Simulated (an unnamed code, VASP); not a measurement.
**NiI3 in VASP and in the unnamed code**

File INCAR:

```
ALGO     = Normal         # electronic algorithm
EDIFF    = 1E-7           # SCF threshold, eV
ENCUT    = 520            # plane-wave cutoff, eV
GGA      = PE             # functional
ISIF     = 2              # what is computed and relaxed
ISMEAR   = 0              # smearing method
ISPIN    = 2              # spin polarisation
LASPH    = T              # aspherical terms in the spheres
LCHARG   = F              # write CHGCAR
LDAU     = T              # DFT+U
LDAUJ    = 0 0          
LDAUL    = 2 -1           # shell
LDAUPRINT= 1            
LDAUTYPE = 2            
LDAUU    = 6.2 0          # U, eV
LMAXMIX  = 4              # l up to which the mixer works
LORBIT   = 11             # projections on sites
LREAL    = F              # projectors in reciprocal space
LWAVE    = F              # write WAVECAR
MAGMOM   = 3 -3 0 0 0 0 0 0 # initial moments
NBANDS   = 45             # bands
NELM     = 150            # most SCF steps
PREC     = Accurate       # precision mode
SIGMA    = 0.05           # smearing width, eV
```

KPOINTS

```
k-points
0
Gamma
  6 6 3
```

The input POSCAR:

```
NiI3
1.0
    5.5589997942      0.0000000000      5.5589997942
    0.0000000000      5.5589997942      5.5589997942
    0.0000000000      0.0000000000     11.1179995884
Ni I
2 6
Direct
    0.0000000000      0.0000000000      0.0000000000
    0.0000000000      0.0000000000      0.5000000000
    0.5000000000      0.0000000000      0.7500000000
    0.0000000000      0.0000000000      0.2500000000
    0.0000000000      0.5000000000      0.7500000000
    0.5000000000      0.0000000000      0.2500000000
    0.0000000000      0.0000000000      0.7500000000
    0.0000000000      0.5000000000      0.2500000000
```

Input for the unnamed code:

```yaml
crystal:
  lattice:
    - [5.5589997942, 0.0, 5.5589997942]
    - [0.0, 5.5589997942, 5.5589997942]
    - [0.0, 0.0, 11.1179995884]
  atoms:
    - { symbol: Ni, position: [0.0, 0.0, 0.0], spin: 3.0 }
    - { symbol: I, position: [0.5, 0.0, 0.75] }
    - { symbol: I, position: [0.0, 0.0, 0.25] }
    - { symbol: I, position: [0.0, 0.5, 0.75] }
    - { symbol: Ni, position: [0.0, 0.0, 0.5], spin: -3.0 }
    - { symbol: I, position: [0.5, 0.0, 0.25] }
    - { symbol: I, position: [0.0, 0.0, 0.75] }
    - { symbol: I, position: [0.0, 0.5, 0.25] }
basis:
  ecutwfc: 420
  ecutrho_ratio: 4
kpoints:
  mp_grid: { grid: [6, 6, 3] }
hamiltonian:
  xc: pbe
  hubbard: { sites: [{ species: Ni, l: d, u_eff: 6.2 }] }
scf:
  occupations: { method: gaussian, width: 0.05 }
  lower_state_search: "off"
output:
  forces: true
  stress: true
  eigenvalues: true
  populations: true
  hubbard: { sites: [{ species: Ni, l: d }] }
magnetization:
  spin_polarized: true
checkpoint:
  read: start.run
  write: ck
  compress: false
  write_wavefunctions: false
  write_every: 100000
```

Alike in both runs: task single point; functional PBE; k mesh 6 × 6 × 3; occupations gaussian, width 0.05 eV; collinear spin; Hubbard terms Ni d U = 6.2 eV.

|  | VASP | unnamed code |
| --- | --- | --- |
| version | VASP 6.6.1 | unnamed code |
| potentials or method | VASP PAW PBE potentials, release 64 (Ni, I) | scalar-relativistic, plane waves, PAW |
| plane-wave cutoff (eV) | 520 | 420 |
| valence electrons in the cell | 62 | 138 |

The unnamed code gave:

```
gap on the k mesh at the Fermi level (eV)                     : none
pressure (GPa)                                                : -0.5
net moment per atom (μB)                                      : 0.04
size of the moment on the site where the two differ most (μB) : 1.48
```

Task: What did VASP give for the same quantities?

Result: gap on the k mesh at the Fermi level (eV): none; pressure (GPa): -0.6; net moment per atom (μB): 0.00; size of the moment on the site where the two differ most (μB): 1.54.

Site moments also hang on the region over which each program counts them. The programs project onto different local orbitals, so the same U acts differently, and such runs can settle in different states. A gap of «none» marks a metal or a gap that the smearing closes. VASP's potentials hold 62 valence electrons a cell and the unnamed code's 138, so a difference there can come from the potentials and not from the codes. The unnamed code's warnings: filled band counts differ across k points.

Neither program's run includes spin-orbit coupling.

Run times:

- unnamed code: 32 s of wall time on 2 threads of an Arm Neoverse V2, started by `dft run input.yaml --threads 2 --pin off --max-ram 2662MiB --backend cpu --events-out ev --progress --plain --runs-dir out`.

Each time is that of a single run on a host shared with other jobs, which can slow it. A time includes anything else that the run computed. The unnamed code was a development build.
